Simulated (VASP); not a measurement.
**GaSeF: single point with PBE**

GaSeF:

```
Ga Se F
1.0
     4.41247    0.00000    0.00000
     0.00000    4.41247    0.00000
     0.00000    0.00000    5.59348
Ga Se F
2 2 2
Direct
  0.00000 0.00000 0.50000
  0.50000 0.50000 0.50000
  0.50000 0.00000 0.26457
  0.00000 0.50000 0.73543
  0.50000 0.00000 0.76274
  0.00000 0.50000 0.23726
```

The cell was generated, and may not be a known phase.

```yaml
Program: VASP 6.6.1
Task: single point
Functional: PBE
Potentials_or_basis: VASP PAW PBE potentials, release 64 (Ga_d, Se, F)
Cutoff: 600 eV
k_mesh: 2 × 2 × 3
Occupations: gaussian, width 0.15 eV
Spin: no spin polarisation
Dipole_correction: no
Further_INCAR_settings: ALGO = Normal; EDIFF = 1e-06; NBANDS = 35
```

| Item | Value |
| --- | --- |
| Pressure | 0.2 GPa |
| Largest force | 0.024 eV/Å |
| Band gap on the k mesh | zero (bands 26 and 27 overlap by 0.63 eV) |

Forces on the atoms (eV/Å):
```
Ga   0.000  0.000  0.000
Ga   0.000  0.000  0.000
Se   0.000  0.000 -0.024
Se   0.000  0.000  0.024
F    0.000  0.000 -0.015
F    0.000  0.000  0.015
```

Stress tensor (GPa, compression positive):
```
0.10 0.00 0.00
0.00 0.10 0.00
0.00 0.00 0.43
```

Levels at points of the mesh, in eV from the Fermi level:
| k point | band 23 | band 24 | band 25 | band 26 | band 27 | band 28 | band 29 | band 30 |
| --- | --- | --- | --- | --- | --- | --- | --- | --- |
| (0.00, 0.00, 0.00) | -1.05 | -0.99 | -0.99 | -0.99 | 0.54 | 1.78 | 4.05 | 4.05 |
| (0.50, 0.00, 0.00) | -1.56 | -1.56 | -0.10 | -0.10 | 2.08 | 2.08 | 5.91 | 5.91 |
| (0.50, 0.50, 0.00) | -0.95 | -0.95 | 0.04 | 0.04 | 2.96 | 2.96 | 4.84 | 4.84 |

Wall time 55 s on 1 thread of Intel Xeon 8481C, with other jobs on the host, peak memory 0.25 GiB.

Caveat: the k points lie up to 0.71 Å⁻¹ apart, too coarse for converged energies and pressures of a metal.
